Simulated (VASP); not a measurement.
A run of VASP 6.6.1 is set up as follows.

The input INCAR:

```
PREC = Accurate
ENCUT = 520
EDIFF = 1E-8
ISMEAR = -1
SIGMA = 0.02
LREAL = False
LASPH = True
NELM = 60
ALGO = Normal
ISIF = 2
LWAVE = False
LCHARG = False
GGA = PE
LEFG = True
NBANDS = 15
```

File KPOINTS:

```
regular mesh
0
Gamma
  8 8 8
```

Contents of POSCAR:

```
BaS
1.0
    0.0000000000      3.1937500000      3.1937500000
    3.1937500000      0.0000000000      3.1937500000
    3.1937500000      3.1937500000      0.0000000000
Ba S
1 1
Direct
    0.0000000000      0.0000000000      0.0000000000
    0.5000000000      0.5000000000      0.5000000000
```

Potentials or basis: VASP PAW PBE potentials, release 64 (Ba_sv, S).

Launch:

```bash
$ cat potpaw_PBE.64/Ba_sv/POTCAR potpaw_PBE.64/S/POTCAR > POTCAR
$ mpirun -np 1 vasp_std > vasp.out
```

Question: Predict the pressure.

Answer: 1.4 GPa.

Question: Predict the band gap on the k mesh.

Answer: 2.11 eV (least direct gap 2.24 eV).

Caveat: spin-orbit coupling is left out, which moves the levels of the heavy elements. A k mesh can miss the band edges.

Timing: the VASP run behind this (2 atoms in its input) took 19 s of wall time on one MPI rank of Intel Xeon Platinum 8488C (Sapphire Rapids). The host was shared with other jobs, which can slow a run.
